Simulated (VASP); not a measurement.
Te: single point with PBEsol

Te:

```
Te
1.0
     3.13077    0.00000    0.00000
     0.00000    4.74291    0.00000
     0.00000    0.00000    8.98561
Te
4
Direct
  0.50000 0.01253 0.50807
  0.50000 0.98747 0.00919
  0.50000 0.45473 0.26081
  0.50000 0.54527 0.76081
```

```yaml
Program: VASP 6.6.1
Task: single point
Functional: PBEsol
Potentials_or_basis: VASP PAW PBE potentials, release 64 (Te)
Cutoff: 500 eV
k_mesh: 8 × 6 × 3
Occupations: fermi-dirac, width 0.05 eV
Spin: no spin polarisation
```

- Pressure: -2.2 GPa
- Largest force: 0.053 eV/Å
- Band gap on the k mesh: zero (bands 12 and 13 overlap by 3.68 eV)

Forces in eV/Å, atoms in the order of the input:
```
Te   0.000 -0.019  0.047
Te   0.000  0.009  0.016
Te   0.000  0.041 -0.033
Te   0.000 -0.031 -0.029
```

Stress tensor (GPa, compression positive):
```
-3.33  0.00  0.00
 0.00 -1.70 -0.02
 0.00 -0.02 -1.50
```

Levels at points of the mesh, in eV from the Fermi level:
| k point | band 10 | band 11 | band 12 | band 13 | band 14 | band 15 |
| --- | --- | --- | --- | --- | --- | --- |
| (0.00, 0.00, 0.00) | -2.47 | 0.91 | 1.05 | 1.77 | 2.26 | 2.83 |
| (0.50, 0.00, 0.00) | -2.74 | -0.98 | -0.81 | -0.78 | -0.73 | 2.47 |
| (0.00, 0.50, 0.00) | -2.31 | 2.10 | 2.15 | 2.57 | 2.78 | 3.07 |
| (0.50, 0.50, 0.00) | -3.96 | -0.76 | -0.74 | -0.48 | -0.48 | 2.22 |

Run time: 110 s on 1 thread of Intel(R) Xeon(R) Processor (Emerald Rapids), with other jobs on the host, peak memory 0.28 GiB.

Caveat: the PAW data sets were made with another functional, which shifts forces and pressure a little; spin-orbit coupling is left out, which moves the levels of the heavy elements.
